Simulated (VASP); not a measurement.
# Pd (Fm-3m) in VASP: single point with PBE+D3(BJ)

Aim: the single point of Pd with PBE+D3(BJ).

All numbers are computed with VASP 6.6.1; they aren't measurements. Logs are shortened: lines on timing, memory, paths and dates and some standing lists are left out, and cuts for length are marked.

### 1 The cell of the first run

Symmetry: Fm-3m, No. 225, cubic system. The conventional cell has a = 3.917 Å, b = 3.917 Å, c = 3.917 Å, α = 90.00°, β = 90.00°, γ = 90.00°. Within 3.7 Å of Pd (site symmetry m-3m) lie 12 Pd at 2.77 Å.

### 2 Single point, PBE+D3(BJ)

INCAR reads:

```
SYSTEM = Pd
ALGO = Normal ; EDIFF = 1E-6
ENCUT = 500 ; GGA = PE
GGA_COMPAT = .FALSE. ; ISIF = 2
ISMEAR = 0 ; IVDW = 12
LASPH = .TRUE. ; LCHARG = .FALSE.
LREAL = .FALSE. ; LWAVE = .FALSE.
NBANDS = 11 ; NELM = 120
PREC = Accurate ; SIGMA = 0.1
```

KPOINTS reads:

```
k-points
0
G
  8 8 8
  0 0 0
```

POSCAR reads:

```
Pd
1.0
    0.0000000000      1.9586507900      1.9586507900
    1.9586507900      0.0000000000      1.9586507900
    1.9586507900      1.9586507900      0.0000000000
Pd
1
Direct
    0.0000000000      0.0000000000      0.0000000000
```

Potentials or basis: VASP PAW PBE potentials, release 64 (Pd).

Command:

```sh
$ cat potpaw_PBE.64/Pd/POTCAR > POTCAR
$ mpirun -np 1 vasp_std > vasp.out
```

OUTCAR:

```text
SYSTEM = Pd
   EDIFF = 1E-6
   ENCUT = 500
   GGA = PE
   ISIF = 2
   ISMEAR = 0
   IVDW = 12
   LASPH = .TRUE.
   LREAL = .FALSE.
   NELM = 120
   PREC = Accurate
 IVDW          = 12

 ion  position               nearest neighbor table
   1  0.000  0.000  0.000-

  LATTYP: Found a face centered cubic cell.
 ALAT       =     3.9173015800

  Lattice vectors:

 A1 = (   0.0000000000,   1.9586507900,   1.9586507900)
 A2 = (   1.9586507900,   0.0000000000,   1.9586507900)
 A3 = (   1.9586507900,   1.9586507900,   0.0000000000)

Analysis of symmetry for initial positions (statically):
=====================================================================
 Subroutine PRICEL returns:
 Original cell was already a primitive cell.

 Routine SETGRP: Setting up the symmetry group for a
 face centered cubic supercell.

 Subroutine GETGRP returns: Found 48 space group operations
 (whereof 48 operations were pure point group operations)
 out of a pool of 48 trial point group operations.

The static configuration has the point symmetry O_h .

Analysis of symmetry for dynamics (positions and initial velocities):
=====================================================================
 Subroutine PRICEL returns:
 Original cell was already a primitive cell.

 Routine SETGRP: Setting up the symmetry group for a
 face centered cubic supercell.

 Subroutine GETGRP returns: Found 48 space group operations
 (whereof 48 operations were pure point group operations)
 out of a pool of 48 trial point group operations.

The dynamic configuration has the point symmetry O_h .

 Subroutine INISYM returns: Found 48 space group operations
 (whereof 48 operations are pure point group operations),
 and found     1 'primitive' translations

----------------------------------------------------------------------------------------

                                     Primitive cell

  volume of cell :      15.0280

  direct lattice vectors                    reciprocal lattice vectors
     0.000000000  1.958650790  1.958650790    -0.255277767  0.255277767  0.255277767
     1.958650790  0.000000000  1.958650790     0.255277767 -0.255277767  0.255277767
     1.958650790  1.958650790  0.000000000     0.255277767  0.255277767 -0.255277767

  length of vectors
     2.769950511  2.769950511  2.769950511     0.442154062  0.442154062  0.442154062

  position of ions in fractional coordinates (direct lattice)
     0.000000000  0.000000000  0.000000000

  ion indices of the primitive-cell ions
   primitive index   ion index
                 1           1

----------------------------------------------------------------------------------------

 KPOINTS: k-points

Automatic generation of k-mesh.
 Grid dimensions read from file:
 generate k-points for:    8    8    8

 Generating k-lattice:

  Cartesian coordinates                     Fractional coordinates (reciprocal lattice)
    -0.031909721  0.031909721  0.031909721     0.125000000  0.000000000  0.000000000
     0.031909721 -0.031909721  0.031909721     0.000000000  0.125000000  0.000000000
     0.031909721  0.031909721 -0.031909721     0.000000000  0.000000000  0.125000000

  Length of vectors
     0.055269258  0.055269258  0.055269258

  Shift w.r.t. Gamma in fractional coordinates (k-lattice)
     0.000000000  0.000000000  0.000000000

 Subroutine IBZKPT returns following result:
 ===========================================

 Found     29 irreducible k-points:

 Following reciprocal coordinates:
            Coordinates               Weight
  0.000000  0.000000  0.000000      1.000000
  0.125000  0.000000  0.000000      8.000000
  0.250000  0.000000  0.000000      8.000000
  0.375000  0.000000  0.000000      8.000000
  0.500000  0.000000  0.000000      4.000000
  0.125000  0.125000  0.000000      6.000000
[... 16 lines left out ...]
  0.500000  0.250000  0.125000     48.000000
 -0.375000  0.250000  0.125000     24.000000
 [... further k-points ...]
   k-points           NKPTS =     29   k-points in BZ     NKDIM =     29   number of bands    NBANDS=     11
   number of dos      NEDOS =    301   number of ions     NIONS =      1
   total plane-waves  NPLWV =   8000
   dimension x,y,z NGX =    20 NGY =   20 NGZ =   20
   dimension x,y,z NGXF=    40 NGYF=   40 NGZF=   40
   ions per type =               1
   NGX,Y,Z   is equivalent  to a cutoff of  12.00, 12.00, 12.00 a.u.
   NGXF,Y,Z  is equivalent  to a cutoff of  24.01, 24.01, 24.01 a.u.
 SYSTEM =  Pd
   PREC   = accura    normal or accurate (medium, high low for compatibility)
   ISTART =      0    job   : 0-new  1-cont  2-samecut
   ICHARG =      2    charge: 1-file 2-atom 10-const
   ISPIN  =      1    spin polarized calculation?
   LNONCOLLINEAR =      F non collinear calculations
   LSORBIT =      F    spin-orbit coupling
   LASPH  =      T    aspherical Exc in radial PAW
   ENCUT  =  500.0 eV  36.75 Ry    6.06 a.u.   5.05  5.05  5.05*2*pi/ulx,y,z
   NELM   =    120;   NELMIN=  2; NELMDL= -5     # of ELM steps
   EDIFF  = 0.1E-05   stopping-criterion for ELM
   LREAL  =      F    real-space projection
   EDIFFG = 0.1E-04   stopping-criterion for IOM
   NSW    =      0    number of steps for IOM
   IBRION =     -1    ionic relax: 0-MD 1-quasi-New 2-CG
   NFREE  =      0    steps in history (QN), initial steepest desc. (CG)
   ISIF   =      2    stress and relaxation
   ISYM   =      2    0-nonsym 1-usesym 2-fastsym
   POTIM  = 0.5000    time-step for ionic-motion
   TEBEG  =    0.0;   TEEND  =   0.0 temperature during run
   PSTRESS=    0.0 pullay stress
   NELECT =      10.0000    total number of electrons
   NUPDOWN=      -1.0000    fix difference up-down
   EMIN   =  10.00;   EMAX   =-10.00  energy-range for DOS
   EFERMI =   0.00;   METHOD = LEGACY
   ISMEAR =     0;   SIGMA  =   0.10  broadening in eV -4-tet -1-fermi 0-gaus
   EFERMI_NEDOS =   21; number of points for ismear=-14 and -15
   IALGO  =     38    algorithm
   IMIX   =      4    mixing-type and parameters
     AMIX     =   0.40;   BMIX     =  1.00
     AMIX_MAG =   1.60;   BMIX_MAG =  1.00
  volume/ion in A,a.u.               =      15.03       101.41
  Fermi-wavevector in a.u.,A,eV,Ry     =   1.429249  2.700889 27.793328  2.042752
  Thomas-Fermi vector in A             =   2.549223
   LORBIT       =      0    0 simple, 1 ext, 2 COOP (PROOUT), +10 PAW based schemes
   GGA     = PE    functional components
   LHFCALC =     F    Hartree Fock is set to
   AEXX    =    0.0000 exact exchange contribution
   IVDW    =    12    specifies the selected vdW correction
   LEPSILON=     F    determine dielectric tensor
   LRPA    =     F    only Hartree local field effects (RPA)
 non-spin polarized calculation
 Gauss-broadening in eV      SIGMA  =   0.10
  energy-cutoff  :      500.00
  volume of cell :       15.03
 maximum number of plane-waves:       392
   NGX = 11   NGY = 11   NGZ = 11

 number of electron      10.0000000 magnetization

 number of electron       9.9999995 magnetization

 Free energy of the ion-electron system (eV)
  ---------------------------------------------------
  ext. energy  EPLUGINS =         0.00000000
  ---------------------------------------------------
  free energy    TOTEN  =        -5.19981547 eV

  energy without entropy =       -5.18837632  energy(sigma->0) =       -5.19409590

 E-fermi :   9.5743     XC(G=0): -13.0618

 val. band max:        9.5716860194   @ k =   0.5000   0.2500   0.0000
 cond. band min:       9.6611900609   @ k =   0.5000   0.3750   0.0000
 fundamental gap:      0.0895040415
 Fermi energy:         9.5743439145

 k-point     1 :       0.0000    0.0000    0.0000
  band No.  band energies     occupation
      1       2.4762      2.00000
      2       6.7522      2.00000
      3       6.7522      2.00000
      4       6.7522      2.00000
      5       8.3121      2.00000
      6       8.3121      2.00000
      7      26.6557      0.00000
      8      31.3203      0.00000
      9      31.3203      0.00000
     10      31.3203      0.00000
     11      35.8484      0.00000

 k-point     2 :       0.1250    0.0000    0.0000
  band No.  band energies     occupation
      1       3.0155      2.00000
      2       6.5882      2.00000
      3       6.9199      2.00000
      4       6.9199      2.00000
      5       8.2481      2.00000
      6       8.2481      2.00000
      7      27.0463      0.00000
      8      28.6415      0.00000
      9      31.9107      0.00000
     10      31.9107      0.00000
     11      36.3852      0.00000

 k-point     3 :       0.2500    0.0000    0.0000
  band No.  band energies     occupation
      1       4.1503      2.00000
      2       6.7151      2.00000
      3       7.0353      2.00000
      4       7.0353      2.00000
      5       8.4613      2.00000
      6       8.4613      2.00000
      7      23.8538      0.00000
      8      27.6589      0.00000
      9      32.8733      0.00000
     10      32.8733      0.00000
     11      35.1218      0.00000

 k-point     4 :       0.3750    0.0000    0.0000
  band No.  band energies     occupation
      1       4.4223      2.00000
      2       6.8233      2.00000
      3       6.8233      2.00000
      4       8.6551      2.00000
      5       9.1298      2.00000
      6       9.1298      2.00000
      7      19.3302      0.00000
      8      26.5442      0.00000
      9      31.3979      0.00000
     10      31.3979      0.00000
     11      35.9714      0.00000
[... 239 lines left out ...]
 k-point    22 :       0.3750    0.2500    0.1250
  band No.  band energies     occupation
      1       5.1354      2.00000
      2       5.7635      2.00000
      3       6.7931      2.00000
      4       8.0001      2.00000
      5       8.1786      2.00000
      6       9.7798      0.00367
      7      24.4037      0.00000
      8      25.1751      0.00000
      9      28.6648      0.00000
     10      31.3378      0.00000
     11      34.8994      0.00000

 k-point    23 :       0.5000    0.2500    0.1250
  band No.  band energies     occupation
      1       5.3158      2.00000
      2       6.1697      2.00000
      3       6.5670      2.00000
      4       7.8187      2.00000
      5       9.0002      2.00000
      6      11.9317      0.00000
      7      20.0488      0.00000
      8      24.4624      0.00000
      9      26.6550      0.00000
     10      31.4167      0.00000
     11      35.0967      0.00000

 k-point    24 :      -0.3750    0.2500    0.1250
  band No.  band energies     occupation
      1       5.2587      2.00000
      2       5.9807      2.00000
      3       7.1367      2.00000
      4       7.5925      2.00000
      5       9.3551      1.99807
      6      14.2882      0.00000
      7      16.7420      0.00000
      8      25.0070      0.00000
      9      25.2745      0.00000
     10      30.5170      0.00000
     11      35.9437      0.00000

 [... further k-points ...]

------------------------ aborting loop because EDIFF is reached ----------------------------------------

 Edisp (eV)   -0.65523

 E8    (eV) :    -0.2895

  FORCE on cell =-STRESS in cart. coord.  units (eV):
  Direction    XX          YY          ZZ          XY          YZ          ZX
  --------------------------------------------------------------------------------------
  -------------------------------------------------------------------------------------
  Total      -0.30819    -0.30819    -0.30819     0.00000     0.00000    -0.00000
  in kB     -32.85719   -32.85719   -32.85719     0.00000     0.00000    -0.00000
  external pressure =      -32.86 kB  Pullay stress =        0.00 kB

 VOLUME and BASIS-vectors are now :
 -----------------------------------------------------------------------------
  energy-cutoff  :      500.00
  volume of cell :       15.03
      direct lattice vectors                 reciprocal lattice vectors
     0.000000000  1.958650790  1.958650790    -0.255277767  0.255277767  0.255277767
     1.958650790  0.000000000  1.958650790     0.255277767 -0.255277767  0.255277767
     1.958650790  1.958650790  0.000000000     0.255277767  0.255277767 -0.255277767

 POSITION                                       TOTAL-FORCE (eV/Angst)
 -----------------------------------------------------------------------------------
      0.00000      0.00000      0.00000        -0.000000      0.000000     -0.000000
 -----------------------------------------------------------------------------------
    total drift:                                0.000000      0.000000      0.000000

  FREE ENERGIE OF THE ION-ELECTRON SYSTEM (eV)
  ---------------------------------------------------
  free  energy   TOTEN  =        -5.8550467908 eV

  energy  without entropy=       -5.8436076411  energy(sigma->0) =       -5.84932722
```

Wall time 8.8 s (1 thread of Intel Xeon (Emerald Rapids), shared host); peak memory 0.13 GiB.

What came out:

```yaml
Free_energy: -5.8550 eV
Pressure: -3.3 GPa
Band_gap_on_the_k_mesh: zero (bands 5 and 6 overlap by 1.55 eV)
Dispersion_energy_per_atom: -0.655 eV
```

Levels at points of the mesh, in eV from the Fermi level:
```csv
k point,band 1,band 2,band 3,band 4,band 5,band 6,band 7,band 8,band 9,band 10
"(0.00, 0.00, 0.00)",-7.10,-2.82,-2.82,-2.82,-1.26,-1.26,17.08,21.75,21.75,21.75
"(0.50, 0.00, 0.00)",-5.23,-2.87,-2.87,-0.09,-0.09,0.95,7.10,16.43,20.83,20.83
"(0.50, 0.50, 0.00)",-5.32,-5.03,-0.12,0.22,0.22,3.25,10.49,13.01,13.01,21.20
```

Caveat: the cell stands under tension.

The gap in the log of VASP goes by the Fermi energy; the results here count the filled bands.